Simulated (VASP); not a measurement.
# YSi2 in VASP: single point with PBEsol

Aim: the single point of YSi2 with PBEsol.

Everything below comes from runs of VASP 6.6.1. Logs are shortened: lines on timing, memory, paths and dates and some standing lists are left out, and cuts for length are marked.

### 1 The cell of the first run

The cell holds a slab with vacuum, 21 atoms: a = 3.942 Å, b = 7.000 Å, c = 26.124 Å, α = 90.00°, β = 90.00°, γ = 90.00°.

### 2 Single point, PBEsol

INCAR

```
SYSTEM = YSi2
  PREC = Accurate
  ENCUT = 400
  EDIFF = 1E-6
  ISMEAR = 1
  SIGMA = 0.1
  LREAL = .False.
  LASPH = .True.
  NELM = 120
  ALGO = Normal
  ISIF = 2
  LWAVE = .False.
  LCHARG = .True.
  LDIPOL = .True.
  IDIPOL = 3
  DIPOL = 0.5 0.5 0.500
  GGA = PS
  LELF = .True.
  LVHAR = .True.
  LVACPOTAV = .True.
  NBANDS = 82
  GGA_COMPAT = .False.
  NELMDL = -8
```

KPOINTS

```
regular mesh
0
Gamma
  7 4 1
  0 0 0
```

POSCAR

```
YSi2
1.0
    3.9415414531      0.0000000000      0.0000000000
    0.0000000000      6.9997842648      0.0000000000
    0.0000000000      0.0000000000     26.1239819380
Y Si
7 14
Direct
    0.0000000000      0.0000000000      0.2789881538
    0.0000000000      0.5000000000      0.3476575671
    0.0000000000      0.0000000000      0.4244298682
    0.0000000000      0.5000000000      0.5000000027
    0.0000000000      0.0000000000      0.5755701364
    0.0000000000      0.5000000000      0.6523424263
    0.0000000000      0.0000000000      0.7210118443
    0.5000000000      0.6726237637      0.2676273858
    0.5000000000      0.3273762363      0.2676273858
    0.5000000000      0.1699765611      0.3471397192
    0.5000000000      0.8300234389      0.3471397192
    0.5000000000      0.6656303168      0.4241332502
    0.5000000000      0.3343696832      0.4241332502
    0.5000000000      0.1643700890      0.5000000029
    0.5000000000      0.8356299110      0.5000000029
    0.5000000000      0.6656303035      0.5758667545
    0.5000000000      0.3343696965      0.5758667545
    0.5000000000      0.1699765522      0.6528602807
    0.5000000000      0.8300234478      0.6528602807
    0.5000000000      0.6726237748      0.7323726074
    0.5000000000      0.3273762252      0.7323726074
```

Potentials or basis: VASP PAW PBE potentials, release 64 (Y_sv, Si).

Started as:

```
cat potpaw_PBE.64/Y_sv/POTCAR potpaw_PBE.64/Si/POTCAR > POTCAR
mpirun -np 1 vasp_std > vasp.out
```

OUTCAR:

```text
SYSTEM = YSi2
   PREC = Accurate
   ENCUT = 400
   EDIFF = 1E-6
   ISMEAR = 1
   LREAL = .False.
   LASPH = .True.
   NELM = 120
   ISIF = 2
   GGA = PS
   NELMDL = -8

 ion  position               nearest neighbor table
   1  0.000  0.000  0.279-  10 2.91  11 2.91  10 2.91  11 2.91   8 3.04   9 3.04   8 3.04   9 3.04
                             3 3.80   2 3.93   2 3.93
   2  0.000  0.500  0.348-  12 3.04  13 3.04  12 3.04  13 3.04  10 3.04  11 3.04  10 3.04  11 3.04
                             8 3.12   9 3.12   8 3.12   9 3.12   1 3.93   1 3.93   4 3.98   3 4.03
   3  0.000  0.000  0.424-  14 3.02  15 3.02  14 3.02  15 3.02  12 3.06  13 3.06  12 3.06  13 3.06
                            10 3.06  11 3.06  10 3.06  11 3.06   1 3.80   5 3.95   4 4.02   4 4.02
   4  0.000  0.500  0.500-  16 3.03  17 3.03  16 3.03  17 3.03  12 3.03  13 3.03  12 3.03  13 3.03
                            14 3.07  15 3.07  14 3.07  15 3.07   6 3.98   2 3.98   5 4.02   5 4.02
   5  0.000  0.000  0.576-  14 3.02  15 3.02  14 3.02  15 3.02  16 3.06  17 3.06  16 3.06  17 3.06
                            18 3.06  19 3.06  18 3.06  19 3.06   7 3.80   3 3.95   4 4.02   4 4.02
   6  0.000  0.500  0.652-  16 3.04  17 3.04  16 3.04  17 3.04  18 3.04  19 3.04  18 3.04  19 3.04
                            20 3.12  21 3.12  20 3.12  21 3.12   7 3.93   7 3.93   4 3.98   5 4.03
   7  0.000  0.000  0.721-  18 2.91  19 2.91  18 2.91  19 2.91  20 3.04  21 3.04  20 3.04  21 3.04
                             5 3.80   6 3.93   6 3.93
   8  0.500  0.673  0.268-  11 2.35   9 2.42   1 3.04   1 3.04   2 3.12   2 3.12
   9  0.500  0.327  0.268-  10 2.35   8 2.42   1 3.04   1 3.04   2 3.12   2 3.12
  10  0.500  0.170  0.347-  13 2.32   9 2.35  11 2.38   1 2.91   1 2.91   2 3.04   2 3.04   3 3.06
[... 7 lines left out ...]
  14  0.500  0.164  0.500-  15 2.30  13 2.31  17 2.31   5 3.02   5 3.02   3 3.02   3 3.02   4 3.07
                             4 3.07
  15  0.500  0.836  0.500-  14 2.30  12 2.31  16 2.31   5 3.02   5 3.02   3 3.02   3 3.02   4 3.07
                             4 3.07
  16  0.500  0.666  0.576-  15 2.31  19 2.32  17 2.32   4 3.03   4 3.03   6 3.04   6 3.04   5 3.06
                             5 3.06
  17  0.500  0.334  0.576-  14 2.31  18 2.32  16 2.32   4 3.03   4 3.03   6 3.04   6 3.04   5 3.06
                             5 3.06
  18  0.500  0.170  0.653-  17 2.32  21 2.35  19 2.38   7 2.91   7 2.91   6 3.04   6 3.04   5 3.06
                             5 3.06
  19  0.500  0.830  0.653-  16 2.32  20 2.35  18 2.38   7 2.91   7 2.91   6 3.04   6 3.04   5 3.06
                             5 3.06
  20  0.500  0.673  0.732-  19 2.35  21 2.42   7 3.04   7 3.04   6 3.12   6 3.12
  21  0.500  0.327  0.732-  18 2.35  20 2.42   7 3.04   7 3.04   6 3.12   6 3.12

  LATTYP: Found a simple orthorhombic cell.
 ALAT       =     3.9415414531
 B/A-ratio  =     1.7759002025
 C/A-ratio  =     6.6278592396

  Lattice vectors:

 A1 = (   3.9415414531,   0.0000000000,   0.0000000000)
 A2 = (   0.0000000000,   6.9997842648,   0.0000000000)
 A3 = (   0.0000000000,   0.0000000000,  26.1239819380)

Analysis of symmetry for initial positions (statically):
=====================================================================
 Subroutine PRICEL returns:
 Original cell was already a primitive cell.

 Routine SETGRP: Setting up the symmetry group for a
 simple orthorhombic supercell.

 Subroutine GETGRP returns: Found  8 space group operations
 (whereof  8 operations were pure point group operations)
 out of a pool of  8 trial point group operations.

The static configuration has the point symmetry D_2h.

Analysis of symmetry for dynamics (positions and initial velocities):
=====================================================================
 Subroutine PRICEL returns:
 Original cell was already a primitive cell.

 Routine SETGRP: Setting up the symmetry group for a
 simple orthorhombic supercell.

 Subroutine GETGRP returns: Found  8 space group operations
 (whereof  8 operations were pure point group operations)
 out of a pool of  8 trial point group operations.

The dynamic configuration has the point symmetry D_2h.

 Subroutine INISYM returns: Found  8 space group operations
 (whereof  8 operations are pure point group operations),
 and found     1 'primitive' translations

----------------------------------------------------------------------------------------

                                     Primitive cell

  volume of cell :     720.7591

  direct lattice vectors                    reciprocal lattice vectors
     3.941541453  0.000000000  0.000000000     0.253707848  0.000000000  0.000000000
[... 71 lines left out ...]
  Shift w.r.t. Gamma in fractional coordinates (k-lattice)
     0.000000000  0.000000000  0.000000000

 Subroutine IBZKPT returns following result:
 ===========================================

 Found     12 irreducible k-points:

 Following reciprocal coordinates:
            Coordinates               Weight
  0.000000  0.000000  0.000000      1.000000
  0.142857  0.000000  0.000000      2.000000
  0.285714  0.000000  0.000000      2.000000
  0.428571  0.000000  0.000000      2.000000
  0.000000  0.250000  0.000000      2.000000
  0.142857  0.250000  0.000000      4.000000
  0.285714  0.250000  0.000000      4.000000
  0.428571  0.250000  0.000000      4.000000
  0.000000  0.500000  0.000000      1.000000
  0.142857  0.500000  0.000000      2.000000
  0.285714  0.500000  0.000000      2.000000
  0.428571  0.500000  0.000000      2.000000
   k-points           NKPTS =     12   k-points in BZ     NKDIM =     12   number of bands    NBANDS=     82
   number of dos      NEDOS =    301   number of ions     NIONS =     21
   total plane-waves  NPLWV = 241920
   dimension x,y,z NGX =    28 NGY =   48 NGZ =  180
   dimension x,y,z NGXF=    56 NGYF=   96 NGZF=  360
   ions per type =               7  14
   NGX,Y,Z   is equivalent  to a cutoff of  11.81, 11.40, 11.45 a.u.
   NGXF,Y,Z  is equivalent  to a cutoff of  23.62, 22.80, 22.91 a.u.
 SYSTEM =  YSi2
   PREC   = accura    normal or accurate (medium, high low for compatibility)
   ISTART =      0    job   : 0-new  1-cont  2-samecut
   ICHARG =      2    charge: 1-file 2-atom 10-const
   ISPIN  =      1    spin polarized calculation?
   LNONCOLLINEAR =      F non collinear calculations
   LSORBIT =      F    spin-orbit coupling
   LASPH  =      T    aspherical Exc in radial PAW
   ENCUT  =  400.0 eV  29.40 Ry    5.42 a.u.   6.43 11.41 42.60*2*pi/ulx,y,z
   NELM   =    120;   NELMIN=  2; NELMDL= -8     # of ELM steps
   EDIFF  = 0.1E-05   stopping-criterion for ELM
   LREAL  =      F    real-space projection
   EDIFFG = 0.1E-04   stopping-criterion for IOM
   NSW    =      0    number of steps for IOM
   IBRION =     -1    ionic relax: 0-MD 1-quasi-New 2-CG
   NFREE  =      0    steps in history (QN), initial steepest desc. (CG)
   ISIF   =      2    stress and relaxation
   ISYM   =      2    0-nonsym 1-usesym 2-fastsym
   POTIM  = 0.5000    time-step for ionic-motion
   TEBEG  =    0.0;   TEEND  =   0.0 temperature during run
   PSTRESS=    0.0 pullay stress
   NELECT =     133.0000    total number of electrons
   NUPDOWN=      -1.0000    fix difference up-down
   EMIN   =  10.00;   EMAX   =-10.00  energy-range for DOS
   EFERMI =   0.00;   METHOD = LEGACY
   ISMEAR =     1;   SIGMA  =   0.10  broadening in eV -4-tet -1-fermi 0-gaus
   EFERMI_NEDOS =   21; number of points for ismear=-14 and -15
   IALGO  =     38    algorithm
   IMIX   =      4    mixing-type and parameters
     AMIX     =   0.40;   BMIX     =  1.00
     AMIX_MAG =   1.60;   BMIX_MAG =  1.00
  volume/ion in A,a.u.               =      34.32       231.62
  Fermi-wavevector in a.u.,A,eV,Ry     =   0.932027  1.761276 11.819041  0.868675
  Thomas-Fermi vector in A             =   2.058582
   LORBIT       =      0    0 simple, 1 ext, 2 COOP (PROOUT), +10 PAW based schemes
   GGA     = PS    functional components
   LHFCALC =     F    Hartree Fock is set to
   AEXX    =    0.0000 exact exchange contribution
   IVDW    =     0    specifies the selected vdW correction
   LEPSILON=     F    determine dielectric tensor
   LRPA    =     F    only Hartree local field effects (RPA)
 non-spin polarized calculation
 Methfessel and Paxton  Order N= 1 SIGMA  =   0.10
  energy-cutoff  :      400.00
  volume of cell :      720.76
 maximum number of plane-waves:     13170
 NGX is ok and might be reduce to    28
   NGX = 13   NGY = 23   NGZ = 85

 dipolmoment           0.000000      0.000000     -0.000000 electrons x Angstroem

 number of electron     133.0000005 magnetization

 dipolmoment           0.000000      0.000000      0.000000 electrons x Angstroem

 Free energy of the ion-electron system (eV)
  ---------------------------------------------------
  ext. energy  EPLUGINS =         0.00000000
  ---------------------------------------------------
  free energy    TOTEN  =      -138.60168921 eV

  energy without entropy =     -138.60345490  energy(sigma->0) =     -138.60227777

 E-fermi :   2.1648     XC(G=0):  -6.4944

 val. band max:        2.1634353020   @ k =   0.2857   0.5000   0.0000
 cond. band min:       2.1866122020   @ k =   0.1429   0.0000   0.0000
 fundamental gap:      0.0231769000
 Fermi energy:         2.1648263623

 k-point     1 :       0.0000    0.0000    0.0000
  band No.  band energies     occupation
      1     -40.5252      2.00000
      2     -40.5252      2.00000
      3     -40.2612      2.00000
      4     -40.2469      2.00000
      5     -40.2462      2.00000
      6     -40.2417      2.00000
[... 961 lines left out ...]
     77       4.1780      0.00000
     78       4.2055      0.00000
 [bands above 78 left out]

------------------------ aborting loop because EDIFF is reached ----------------------------------------

  FORCE on cell =-STRESS in cart. coord.  units (eV):
  Direction    XX          YY          ZZ          XY          YZ          ZX
  --------------------------------------------------------------------------------------
  -------------------------------------------------------------------------------------
  Total       -4.5462014     -4.9055696      0.0933525      0.0000000      0.0000000      0.0000000
  in kB      -10.1057634    -10.9046040      0.2075135      0.0000000      0.0000000      0.0000000
  external PRESSURE =      -6.9342846 kB  Pullay stress =       0.0000000 kB

 VOLUME and BASIS-vectors are now :
 -----------------------------------------------------------------------------
  energy-cutoff  :      400.00
  volume of cell :      720.76
      direct lattice vectors                 reciprocal lattice vectors
     3.941541453  0.000000000  0.000000000     0.253707848  0.000000000  0.000000000
     0.000000000  6.999784265  0.000000000     0.000000000  0.142861546  0.000000000
     0.000000000  0.000000000 26.123981938     0.000000000  0.000000000  0.038279004

 POSITION                                       TOTAL-FORCE (eV/Angst)
 -----------------------------------------------------------------------------------
      0.00000      0.00000      7.28828        -0.000000      0.000000     -0.023123
      0.00000      3.49989      9.08220         0.000000      0.000000     -0.015183
      0.00000      0.00000     11.08780         0.000000      0.000000     -0.005054
      0.00000      3.49989     13.06199         0.000000      0.000000      0.000000
      0.00000      0.00000     15.03618         0.000000      0.000000      0.005054
      0.00000      3.49989     17.04178         0.000000      0.000000      0.015183
[... 13 lines left out ...]
      1.97077      4.70822     19.13249         0.000000      0.009559     -0.015244
      1.97077      2.29156     19.13249         0.000000     -0.009559     -0.015244
 -----------------------------------------------------------------------------------
    total drift:                               -0.000000     -0.000000      0.000029

  FREE ENERGIE OF THE ION-ELECTRON SYSTEM (eV)
  ---------------------------------------------------
  free  energy   TOTEN  =      -138.6016892061 eV

  energy  without entropy=     -138.6034548975  energy(sigma->0) =     -138.60227777

 vacuum level on the upper side and lower side of the slab         5.996         5.996
```

It took 22 min on 1 thread of Intel Xeon Platinum 8375C at 2.90GHz (Ice Lake), shared host; peak memory 0.74 GiB.

Results:

* Free energy: -138.6017 eV
* Largest force: 0.026 eV/Å
* Band gap on the k mesh: zero (an odd number of electrons rules out a gap without spin polarisation)

Forces on the atoms (eV/Å):
```
Y    0.000  0.000 -0.023
Y    0.000  0.000 -0.015
Y    0.000  0.000 -0.005
Y    0.000  0.000  0.000
Y    0.000  0.000  0.005
Y    0.000  0.000  0.015
Y    0.000  0.000  0.023
Si   0.000  0.010  0.015
Si   0.000 -0.010  0.015
Si   0.000  0.004 -0.002
Si   0.000 -0.004 -0.002
Si   0.000  0.013 -0.018
Si   0.000 -0.013 -0.018
Si   0.000  0.026  0.000
Si   0.000 -0.026  0.000
Si   0.000  0.013  0.018
Si   0.000 -0.013  0.018
Si   0.000  0.004  0.002
Si   0.000 -0.004  0.002
Si   0.000  0.010 -0.015
Si   0.000 -0.010 -0.015
```

Caveat: the PAW data sets were made with another functional, which shifts forces and pressure a little; an odd number of electrons without spin polarisation forces a metal; a magnetic or distorted state may lie lower.

The gap in the log of VASP goes by the Fermi energy; the results here count the filled bands.